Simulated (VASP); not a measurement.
Set up this calculation in VASP 6.6.1, as the native input.

* Task: single point
* Functional: PBE
* Potentials or basis: VASP PAW PBE potentials, release 64 (B, P)
* Cutoff: 520 eV
* k mesh: 6 × 6 × 6
* Occupations: gaussian, width 0.01 eV
* Spin: no spin polarisation
* Dipole correction: no
* Further INCAR settings: ALGO = Normal; EDIFF = 1e-06; NBANDS = 11

The structure of BP lies in POSCAR:

```
BP
1.0
    0.0720737005      2.2496567426      2.2496567426
    2.2496567426      0.0720737005      2.2496567426
    2.2496567426      2.2496567426      0.0720737005
B P
1 1
Direct
    0.0014978464      0.0014978464      0.0014978464
    0.2485021536      0.2485021536      0.2485021536
```

This cell differs from its parent crystal: epitaxial 111 strain -4.0%.

These files were run (other wordings do the same):

INCAR

```
  PREC = Accurate
  ENCUT = 520
  EDIFF = 1E-6
  ISMEAR = 0
  SIGMA = 0.01
  LREAL = F
  LASPH = T
  NELM = 100
  ALGO = Normal
  ISIF = 2
  LWAVE = F
  LCHARG = F
  GGA = PE
  NBANDS = 11
```

KPOINTS

```
Automatic mesh
0
Gamma
  6 6 6
```

Potentials or basis: VASP PAW PBE potentials, release 64 (B, P).

Launch:

```sh
$ cat potpaw_PBE.64/B/POTCAR potpaw_PBE.64/P/POTCAR > POTCAR
$ mpirun -np 1 vasp_std > vasp.out
```

It gave:

```
Pressure               : 15.6 GPa
Largest force          : 0.020 eV/Å
Band gap on the k mesh : 0.78 eV, indirect (least direct gap 2.68 eV)
```

Caveat: the cell differs from its parent crystal (epitaxial 111 strain -4.0%).

It took 11 s on 1 thread of Intel Xeon 8259CL (shared host), peak memory 0.13 GiB.
